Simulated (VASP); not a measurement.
Crystal: VN2.

```
V N
1.0
    -2.15335    2.15335    2.48424
     2.15335   -2.15335    2.48424
     2.15335    2.15335   -2.48424
V N
2 4
Direct
  0.25000 0.25000 0.00000
  0.75000 0.75000 0.00000
  0.11357 0.61357 0.72715
  0.61357 0.88643 0.50000
  0.88643 0.38643 0.27285
  0.38643 0.11357 0.50000
```

- Program: VASP 6.6.1
- Task: relaxation of cell and atoms
- Functional: PBE
- Dispersion: D3(BJ)
- Potentials or basis: VASP PAW PBE potentials, release 64 (V_sv, N)
- Cutoff: 600 eV
- k mesh: 12 × 12 × 12
- Occupations: gaussian, width 0.1 eV
- Spin: no spin polarisation

At the start: pressure -7.2 GPa; volume 7.68 Å³/atom.

Q: Where does the relaxation end?

A: Over 7 steps the energy falls by 4.2 meV/atom and the volume is 7.50 Å³/atom (-2.3 %); space group I4/mcm (No. 140, to 0.1 Å) before and after.

The path:
```csv
step,energy change (eV),largest force (eV/Å),pressure (GPa),volume (Å³)
1,0.0000,0.0559,-7.24,46.08
2,0.0140,0.3182,10.26,43.80
3,-0.0238,0.1743,0.09,45.05
4,-0.0235,0.2025,-0.14,44.97
5,-0.0252,0.0093,-0.03,45.01
6,-0.0252,0.0057,-0.01,45.01
7,-0.0252,0.0013,-0.04,45.01
```

Final structure:
```xyz
6
Lattice="-2.1385 2.1385 2.4606 2.1385 -2.1385 2.4606 2.1385 2.1385 -2.4606" Properties=species:S:1:pos:R:3 pbc="T T T"
V     0.0000    0.0000    1.2303
V     0.0000    0.0000    3.6909
N     2.6274    0.4889    0.0000
N     1.6495    0.4889    2.4606
N    -0.4889    1.6495    2.4606
N     0.4889    1.6495    0.0000
```

Caveat: the run has no spin polarisation.

Run time: the PBE+D3(BJ) cell relaxation behind this (6 atoms in its input) needed 11 min of wall time on one MPI rank of AMD EPYC 7R13 (Zen 3). Launch command: `mpirun -np 1 vasp_std > vasp.out`. The host was shared with other jobs, which can slow a run.
